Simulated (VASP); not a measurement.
Input of a VASP 6.6.1 run:

The input INCAR:

```
SYSTEM = CsCl
  PREC = Accurate
  ENCUT = 400
  EDIFF = 1E-8
  ISMEAR = -1
  SIGMA = 0.02
  LREAL = .False.
  LASPH = .True.
  NELM = 120
  ALGO = Normal
  ISIF = 2
  LWAVE = .False.
  LCHARG = .False.
  LEFG = .True.
  NBANDS = 15
  GGA_COMPAT = .False.
```

Contents of KPOINTS:

```
regular mesh
0
Gamma
  6 6 6
  0 0 0
```

File POSCAR:

```
CsCl
1.0
    0.0000000000      3.5788410067      3.5788410067
    3.5788410067      0.0000000000      3.5788410067
    3.5788410067      3.5788410067      0.0000000000
Cs Cl
1 1
Direct
    0.0000000000      0.0000000000      0.0000000000
    0.5000000000      0.5000000000      0.5000000000
```

Potentials or basis: VASP PAW LDA potentials, release 64 (Cs_sv, Cl).

Launch:

```sh
$ cat potpaw_LDA.64/Cs_sv/POTCAR potpaw_LDA.64/Cl/POTCAR > POTCAR
$ mpirun -np 1 vasp_std > vasp.out
```

Task: Estimate the band gap on the k mesh.

Result: 4.33 eV.

Task: What does it give for the pressure?

Result: -2.2 GPa.

Caveat: spin-orbit coupling is left out, which moves the levels of the heavy elements.

The VASP run behind this (2 atoms in its input) needed 16 s of wall time on one MPI rank of Intel Xeon Platinum 8259CL (Skylake/Cascade Lake). The host was shared with other jobs, which can slow a run.
